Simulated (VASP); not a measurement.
# In2Te2O (P6mm) in VASP: single point with PBE

Aim: the single point of In2Te2O with PBE.

Program: VASP 6.6.1. These are calculated values, not measurements. Logs are shortened: lines on timing, memory, paths and dates and some standing lists are left out, and cuts for length are marked.

### 1 The cell of the first run

The typed cell holds 5 atoms: a = 5.063 Å, b = 5.063 Å, c = 6.483 Å, α = 90.00°, β = 90.00°, γ = 120.00°.

The cell was generated, and may not be a known phase.

### 2 Single point, PBE

INCAR reads:

```
  ALGO = Normal
  EDIFF = 1E-6
  ENCUT = 600
  GGA = PE
  GGA_COMPAT = False
  ISIF = 2
  ISMEAR = 0
  LASPH = True
  LCHARG = False
  LREAL = False
  LWAVE = False
  NBANDS = 30
  NELM = 120
  PREC = Accurate
  SIGMA = 0.15
```

KPOINTS reads:

```
k-points
0
Gamma
  3 3 2
```

POSCAR reads:

```
In2Te2O
1.0
    5.0633104958      0.0000000000      0.0000000000
   -2.5316552479      4.3849555166      0.0000000000
    0.0000000000      0.0000000000      6.4833590730
In Te O
2 2 1
Direct
    0.3333333333      0.6666666667      0.7657059414
    0.6666666667      0.3333333333      0.7657059414
    0.3333333333      0.6666666667      0.2660277029
    0.6666666667      0.3333333333      0.2660277029
    0.0000000000      0.0000000000      0.7659003416
```

Potentials or basis: VASP PAW PBE potentials, release 64 (In_d, Te, O).

Started as:

```
cat potpaw_PBE.64/In_d/POTCAR potpaw_PBE.64/Te/POTCAR potpaw_PBE.64/O/POTCAR > POTCAR
mpirun -np 1 vasp_std > vasp.out
```

OUTCAR:

```text
EDIFF = 1E-6
   ENCUT = 600
   GGA = PE
   ISIF = 2
   ISMEAR = 0
   LASPH = True
   LREAL = False
   NELM = 120
   PREC = Accurate

 ion  position               nearest neighbor table
   1  0.333  0.667  0.766-   2 2.92   2 2.92   2 2.92   5 2.92   5 2.92   5 2.92   3 3.24   3 3.24

   2  0.667  0.333  0.766-   1 2.92   1 2.92   1 2.92   5 2.92   5 2.92   5 2.92   4 3.24   4 3.24

   3  0.333  0.667  0.266-   4 2.92   4 2.92   4 2.92   1 3.24   1 3.24
   4  0.667  0.333  0.266-   3 2.92   3 2.92   3 2.92   2 3.24   2 3.24
   5  0.000  0.000  0.766-   1 2.92   2 2.92   1 2.92   2 2.92   2 2.92   1 2.92

  LATTYP: Found a hexagonal cell.
 ALAT       =     5.0633104958
 C/A-ratio  =     1.2804585218

  Lattice vectors:

 A1 = (   5.0633104958,   0.0000000000,   0.0000000000)
 A2 = (  -2.5316552479,   4.3849555166,   0.0000000000)
 A3 = (   0.0000000000,   0.0000000000,   6.4833590730)

Analysis of symmetry for initial positions (statically):
=====================================================================
 Subroutine PRICEL returns:
 Original cell was already a primitive cell.

 Routine SETGRP: Setting up the symmetry group for a
 hexagonal supercell.

 Subroutine GETGRP returns: Found 12 space group operations
 (whereof 12 operations were pure point group operations)
 out of a pool of 24 trial point group operations.

The static configuration has the point symmetry C_6v.

Analysis of symmetry for dynamics (positions and initial velocities):
=====================================================================
 Subroutine PRICEL returns:
 Original cell was already a primitive cell.

 Routine SETGRP: Setting up the symmetry group for a
 hexagonal supercell.

 Subroutine GETGRP returns: Found 12 space group operations
 (whereof 12 operations were pure point group operations)
 out of a pool of 24 trial point group operations.

The dynamic configuration has the point symmetry C_6v.

 Subroutine INISYM returns: Found 12 space group operations
 (whereof 12 operations are pure point group operations),
 and found     1 'primitive' translations

----------------------------------------------------------------------------------------

                                     Primitive cell

  volume of cell :     143.9461

  direct lattice vectors                    reciprocal lattice vectors
     5.063310496  0.000000000  0.000000000     0.197499245  0.114026242  0.000000000
    -2.531655248  4.384955517  0.000000000     0.000000000  0.228052485  0.000000000
     0.000000000  0.000000000  6.483359073     0.000000000  0.000000000  0.154241033

  length of vectors
     5.063310496  5.063310496  6.483359073     0.228052485  0.228052485  0.154241033

  position of ions in fractional coordinates (direct lattice)
     0.333333333  0.666666667  0.765705941
     0.666666667  0.333333333  0.765705941
     0.333333333  0.666666667  0.266027703
     0.666666667  0.333333333  0.266027703
     0.000000000  0.000000000  0.765900342

  ion indices of the primitive-cell ions
   primitive index   ion index
                 1           1
                 2           2
                 3           3
                 4           4
                 5           5

----------------------------------------------------------------------------------------

 KPOINTS: k-points

Automatic generation of k-mesh.
 Grid dimensions read from file:
 generate k-points for:    3    3    2

 Generating k-lattice:

  Cartesian coordinates                     Fractional coordinates (reciprocal lattice)
     0.065833082  0.038008747  0.000000000     0.333333333  0.000000000  0.000000000
     0.000000000  0.076017495  0.000000000     0.000000000  0.333333333  0.000000000
     0.000000000  0.000000000  0.077120516     0.000000000  0.000000000  0.500000000

  Length of vectors
     0.076017495  0.076017495  0.077120516

  Shift w.r.t. Gamma in fractional coordinates (k-lattice)
     0.000000000  0.000000000  0.000000000

 Subroutine IBZKPT returns following result:
 ===========================================

 Found      6 irreducible k-points:

 Following reciprocal coordinates:
            Coordinates               Weight
  0.000000  0.000000  0.000000      1.000000
  0.333333  0.000000  0.000000      6.000000
  0.333333  0.333333  0.000000      2.000000
  0.000000  0.000000  0.500000      1.000000
  0.333333  0.000000  0.500000      6.000000
  0.333333  0.333333  0.500000      2.000000
   k-points           NKPTS =      6   k-points in BZ     NKDIM =      6   number of bands    NBANDS=     30
   number of dos      NEDOS =    301   number of ions     NIONS =      5
   total plane-waves  NPLWV =  86400
   dimension x,y,z NGX =    40 NGY =   40 NGZ =   54
   dimension x,y,z NGXF=    80 NGYF=   80 NGZF=  108
   ions per type =               2   2   1
   NGX,Y,Z   is equivalent  to a cutoff of  13.13, 13.13, 13.85 a.u.
   NGXF,Y,Z  is equivalent  to a cutoff of  26.27, 26.27, 27.69 a.u.
 SYSTEM =  unknown system
   PREC   = accura    normal or accurate (medium, high low for compatibility)
   ISTART =      0    job   : 0-new  1-cont  2-samecut
   ICHARG =      2    charge: 1-file 2-atom 10-const
   ISPIN  =      1    spin polarized calculation?
   LNONCOLLINEAR =      F non collinear calculations
   LSORBIT =      F    spin-orbit coupling
   LASPH  =      T    aspherical Exc in radial PAW
   ENCUT  =  600.0 eV  44.10 Ry    6.64 a.u.  10.11 10.11 12.95*2*pi/ulx,y,z
   NELM   =    120;   NELMIN=  2; NELMDL= -5     # of ELM steps
   EDIFF  = 0.1E-05   stopping-criterion for ELM
   LREAL  =      F    real-space projection
   EDIFFG = 0.1E-04   stopping-criterion for IOM
   NSW    =      0    number of steps for IOM
   IBRION =     -1    ionic relax: 0-MD 1-quasi-New 2-CG
   NFREE  =      0    steps in history (QN), initial steepest desc. (CG)
   ISIF   =      2    stress and relaxation
   ISYM   =      2    0-nonsym 1-usesym 2-fastsym
   POTIM  = 0.5000    time-step for ionic-motion
   TEBEG  =    0.0;   TEEND  =   0.0 temperature during run
   PSTRESS=    0.0 pullay stress
   NELECT =      44.0000    total number of electrons
   NUPDOWN=      -1.0000    fix difference up-down
   EMIN   =  10.00;   EMAX   =-10.00  energy-range for DOS
   EFERMI =   0.00;   METHOD = LEGACY
   ISMEAR =     0;   SIGMA  =   0.15  broadening in eV -4-tet -1-fermi 0-gaus
   EFERMI_NEDOS =   21; number of points for ismear=-14 and -15
   IALGO  =     38    algorithm
   IMIX   =      4    mixing-type and parameters
     AMIX     =   0.40;   BMIX     =  1.00
     AMIX_MAG =   1.60;   BMIX_MAG =  1.00
  volume/ion in A,a.u.               =      28.79       194.28
  Fermi-wavevector in a.u.,A,eV,Ry     =   1.102789  2.083969 16.546640  1.216144
  Thomas-Fermi vector in A             =   2.239237
   LORBIT       =      0    0 simple, 1 ext, 2 COOP (PROOUT), +10 PAW based schemes
   GGA     = PE    functional components
   LHFCALC =     F    Hartree Fock is set to
   AEXX    =    0.0000 exact exchange contribution
   IVDW    =     0    specifies the selected vdW correction
   LEPSILON=     F    determine dielectric tensor
   LRPA    =     F    only Hartree local field effects (RPA)
 non-spin polarized calculation
 Gauss-broadening in eV      SIGMA  =   0.15
  energy-cutoff  :      600.00
  volume of cell :      143.95
 maximum number of plane-waves:      4818
   NGX = 21   NGY = 21   NGZ = 25

 number of electron      44.0000007 magnetization

 Free energy of the ion-electron system (eV)
  ---------------------------------------------------
  ext. energy  EPLUGINS =         0.00000000
  ---------------------------------------------------
  free energy    TOTEN  =       -15.39858539 eV

  energy without entropy =      -15.37177428  energy(sigma->0) =      -15.38517983

 E-fermi :   5.1934     XC(G=0):  -9.0040

 val. band max:        5.1605377583   @ k =   0.3333   0.3333   0.0000
 cond. band min:       5.2939812166   @ k =   0.0000   0.0000   0.0000
 fundamental gap:      0.1334434583
 Fermi energy:         5.1933591297

 k-point     1 :       0.0000    0.0000    0.0000
  band No.  band energies     occupation
      1     -10.7286      2.00000
      2      -9.7142      2.00000
      3      -9.6272      2.00000
      4      -9.6272      2.00000
      5      -9.6271      2.00000
      6      -9.6271      2.00000
[... 22 lines left out ...]
     29      10.4106      0.00000
     30      10.4106      0.00000

 k-point     2 :       0.3333    0.0000    0.0000
  band No.  band energies     occupation
      1     -10.6923      2.00000
      2      -9.7855      2.00000
      3      -9.7475      2.00000
      4      -9.6814      2.00000
      5      -9.6430      2.00000
      6      -9.5947      2.00000
[... 22 lines left out ...]
     29      10.4632      0.00000
     30      11.3152      0.00000

 k-point     3 :       0.3333    0.3333    0.0000
  band No.  band energies     occupation
      1     -10.7072      2.00000
      2      -9.7262      2.00000
      3      -9.7262      2.00000
      4      -9.7257      2.00000
      5      -9.6597      2.00000
      6      -9.5214      2.00000
[... 22 lines left out ...]
     29      10.4777      0.00000
     30      11.2352      0.00000

 k-point     4 :       0.0000    0.0000    0.5000
  band No.  band energies     occupation
      1     -10.7279      2.00000
      2      -9.6537      2.00000
      3      -9.6281      2.00000
      4      -9.6281      2.00000
      5      -9.6272      2.00000
      6      -9.6272      2.00000
[... 22 lines left out ...]
     29      10.4632      0.00000
     30      11.3323      0.00000

 k-point     5 :       0.3333    0.0000    0.5000
  band No.  band energies     occupation
      1     -10.6919      2.00000
      2      -9.7728      2.00000
      3      -9.7475      2.00000
      4      -9.6686      2.00000
      5      -9.6441      2.00000
      6      -9.5963      2.00000
[... 22 lines left out ...]
     29      11.3461      0.00000
     30      11.6365      0.00000

 k-point     6 :       0.3333    0.3333    0.5000
  band No.  band energies     occupation
      1     -10.7069      2.00000
      2      -9.7256      2.00000
      3      -9.7179      2.00000
      4      -9.7179      2.00000
      5      -9.6611      2.00000
      6      -9.5234      2.00000
[... 22 lines left out ...]
     29      10.5036      0.00000
     30      10.5036      0.00000

------------------------ aborting loop because EDIFF is reached ----------------------------------------

  FORCE on cell =-STRESS in cart. coord.  units (eV):
  Direction    XX          YY          ZZ          XY          YZ          ZX
  --------------------------------------------------------------------------------------
  -------------------------------------------------------------------------------------
  Total       -0.0309874     -0.0309874     -0.1708547      0.0000000      0.0000000      0.0000000
  in kB       -0.3449021     -0.3449021     -1.9016807      0.0000000      0.0000000      0.0000000
  external PRESSURE =      -0.8638283 kB  Pullay stress =       0.0000000 kB

 VOLUME and BASIS-vectors are now :
 -----------------------------------------------------------------------------
  energy-cutoff  :      600.00
  volume of cell :      143.95
      direct lattice vectors                 reciprocal lattice vectors
     5.063310496  0.000000000  0.000000000     0.197499245  0.114026242  0.000000000
    -2.531655248  4.384955517  0.000000000     0.000000000  0.228052485  0.000000000
     0.000000000  0.000000000  6.483359073     0.000000000  0.000000000  0.154241033

 POSITION                                       TOTAL-FORCE (eV/Angst)
 -----------------------------------------------------------------------------------
     -0.00000      2.92330      4.96435        -0.000000      0.000000      0.003732
      2.53166      1.46165      4.96435         0.000000     -0.000000      0.003732
     -0.00000      2.92330      1.72475         0.000000     -0.000000     -0.002713
      2.53166      1.46165      1.72475         0.000000     -0.000000     -0.002713
      0.00000      0.00000      4.96561         0.000000     -0.000000     -0.002037
 -----------------------------------------------------------------------------------
    total drift:                               -0.000000     -0.000000     -0.000398

  FREE ENERGIE OF THE ION-ELECTRON SYSTEM (eV)
  ---------------------------------------------------
  free  energy   TOTEN  =       -15.3985853876 eV

  energy  without entropy=      -15.3717742764  energy(sigma->0) =      -15.38517983
```

It took 43 s on 1 thread of Intel Xeon (Emerald Rapids), shared host; peak memory 0.29 GiB.

What came out:

```
Free energy            : -15.3986 eV
Pressure               : -0.1 GPa
Largest force          : 0.004 eV/Å
Band gap on the k mesh : zero (bands 22 and 23 overlap by 0.74 eV)
```

Forces on the atoms (eV/Å):
```
In   0.000  0.000  0.004
In   0.000  0.000  0.004
Te   0.000  0.000 -0.003
Te   0.000  0.000 -0.003
O    0.000  0.000 -0.002
```

Stress tensor (GPa, compression positive):
```
-0.03  0.00  0.00
 0.00 -0.03  0.00
 0.00  0.00 -0.19
```

Caveat: the k points lie up to 0.48 Å⁻¹ apart, too coarse for converged energies and pressures of a metal; spin-orbit coupling is left out, which moves the levels of the heavy elements.

The gap in the log of VASP goes by the Fermi energy; the results here count the filled bands.